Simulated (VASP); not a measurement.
Set up this calculation in VASP 6.6.1, as the native input.

```
Task                   : single point
Functional             : r2SCAN
Potentials or basis    : VASP PAW PBE potentials, release 64 (Pt, As, Re)
Cutoff                 : 660 eV
k mesh                 : 7 × 7 × 4
Occupations            : gaussian, width 0.0116 eV
Spin                   : no spin polarisation
Dipole correction      : no
Further INCAR settings : ALGO = Normal; EDIFF = 1e-06; NBANDS = 40
```

Crystal: ReAsPt5.

```
CELL_PARAMETERS angstrom
3.96636 0.00000 0.00000
0.00000 3.96636 0.00000
0.00000 0.00000 7.15606
ATOMIC_POSITIONS crystal
Pt 0.00000 0.50000 0.27938
Pt 0.50000 0.00000 0.27938
Pt 0.00000 0.50000 0.72062
Pt 0.50000 0.00000 0.72062
Pt 0.00000 0.00000 0.00000
As 0.00000 0.00000 0.50000
Re 0.50000 0.50000 0.00000
```

One way to write it, as run:

POSCAR

```
ReAsPt5
1.0
    3.9663620000      0.0000000000      0.0000000000
    0.0000000000      3.9663620000      0.0000000000
    0.0000000000      0.0000000000      7.1560610000
Pt As Re
5 1 1
Direct
    0.0000000000      0.5000000000      0.2793800000
    0.5000000000      0.0000000000      0.2793800000
    0.0000000000      0.5000000000      0.7206200000
    0.5000000000      0.0000000000      0.7206200000
    0.0000000000      0.0000000000      0.0000000000
    0.0000000000      0.0000000000      0.5000000000
    0.5000000000      0.5000000000      0.0000000000
```

INCAR.step1

```
  PREC = Accurate
  ENCUT = 660
  ISMEAR = 0
  SIGMA = 0.0116
  LREAL = False
  LASPH = True
  NELM = 120
  NBANDS = 40
  GGA = PE
  ALGO = Normal
  EDIFF = 1E-5
  LWAVE = True
  LCHARG = False
  GGA_COMPAT = False
```

INCAR.step2

```
  PREC = Accurate
  ENCUT = 660
  EDIFF = 1E-6
  ISMEAR = 0
  SIGMA = 0.0116
  LREAL = False
  LASPH = True
  NELM = 120
  ALGO = Normal
  ISIF = 2
  LWAVE = False
  LCHARG = False
  METAGGA = R2SCAN
  LMIXTAU = True
  NBANDS = 40
  ISTART = 1
  GGA_COMPAT = False
```

KPOINTS

```
Automatic mesh
0
Gamma
  7 7 4
```

Potentials or basis: VASP PAW PBE potentials, release 64 (Pt, As, Re).

Run with:

```sh
$ cat potpaw_PBE.64/Pt/POTCAR potpaw_PBE.64/As/POTCAR potpaw_PBE.64/Re/POTCAR > POTCAR
$ cp INCAR.step1 INCAR
$ mpirun -np 1 vasp_std > vasp.out
$ cp INCAR.step2 INCAR
$ mpirun -np 1 vasp_std > vasp.out
```

It gave:

```yaml
Pressure: -2.9 GPa
Largest_force: 0.679 eV/Å
Band_gap_on_the_k_mesh: zero (bands 31 and 32 overlap by 0.92 eV)
```

Caveat: the PAW data sets were made with another functional, which shifts forces and pressure a little; spin-orbit coupling is left out, which moves the levels of the heavy elements.

It took 27 min on 1 thread of Intel Xeon 8259CL, with other jobs on the host, peak memory 0.41 GiB.
